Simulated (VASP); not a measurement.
A run of VASP 6.6.1 is set up as follows.

The input INCAR:

```
PREC     = Accurate       # precision mode
ENCUT    = 520            # plane-wave cutoff, eV
EDIFF    = 1E-6           # SCF threshold, eV
ISMEAR   = -1             # smearing method
SIGMA    = 0.15           # smearing width, eV
LREAL    = Auto         
LASPH    = True           # aspherical terms in the spheres
NELM     = 100            # most SCF steps
ALGO     = Normal         # electronic algorithm
ISIF     = 2              # what is computed and relaxed
LWAVE    = False          # write WAVECAR
LCHARG   = False          # write CHGCAR
GGA      = PE             # functional
NBANDS   = 124            # bands
```

Contents of KPOINTS:

```
Automatic mesh
0
Gamma
  2 2 2
```

File POSCAR:

```
Nb
1.0
    6.6000000000      0.0000000000      0.0000000000
    0.0000000000      6.6000000000      0.0000000000
    0.0000000000      0.0000000000      6.6000000000
Nb
17
Direct
   -0.0166212121     -0.0012121212      0.0474545455
    0.5001060606     -0.0224696970      0.0547272727
   -0.0521515152      0.4843484848      0.0373636364
    0.0120151515     -0.0124090909      0.5499848485
    0.3069242424      0.1669242424      0.2496515152
    0.4853030303      0.4903333333      0.0446515152
    0.5313484848     -0.0100757576      0.5552424242
    0.7535909091      0.2190757576      0.3116666667
    0.0930909091      0.3778939394      0.4048787879
    0.2106060606      0.7581212121      0.2874848485
    0.2488787879      0.2488939394      0.7762727273
    0.5101060606      0.4817272727      0.5199242424
    0.7510000000      0.7556515152      0.2566666667
    0.7642121212      0.1949848485      0.7916666667
    0.2329242424      0.7502424242      0.8017272727
    0.7130303030      0.7745909091      0.8306515152
   -0.0916363636      0.5926363636      0.6248333333
```

Potentials or basis: VASP PAW PBE potentials, release 64 (Nb_sv).

Run with:

```sh
$ cat potpaw_PBE.64/Nb_sv/POTCAR > POTCAR
$ mpirun -np 1 vasp_std > vasp.out
```

Task: Predict the band gap on the k mesh.

Result: Zero (an odd number of electrons rules out a gap without spin polarisation).

Task: Predict the largest force.

Result: 3.924 eV/Å.

Task: Estimate the pressure.

Result: 23.8 GPa.

Forces in eV/Å, atoms in the order of the input:
```
Nb   1.643 -0.053 -0.273
Nb   0.239 -0.561 -2.897
Nb   2.222 -0.060 -0.763
Nb  -0.005  0.036 -0.098
Nb   0.135  1.335  1.011
Nb  -0.999 -0.821 -0.309
Nb  -1.745 -1.245 -0.722
Nb  -1.731  0.713 -1.214
Nb   0.062  2.432  1.099
Nb   1.799 -1.232  0.358
Nb   0.506  0.096  1.167
Nb  -0.902  0.787  0.927
Nb  -0.798 -1.819  2.915
Nb  -0.963  3.804  0.023
Nb   1.248 -0.732 -0.339
Nb  -1.407 -0.238  0.451
Nb   0.694 -2.441 -1.336
```

Caveat: the k points lie up to 0.48 Å⁻¹ apart, too coarse for converged energies and pressures of a metal.

Run time: the PBE single point behind this (17 atoms in its input) took 10 min on one MPI rank of Intel Xeon Platinum 8559C (Emerald Rapids). The host was shared with other jobs, which can slow a run.
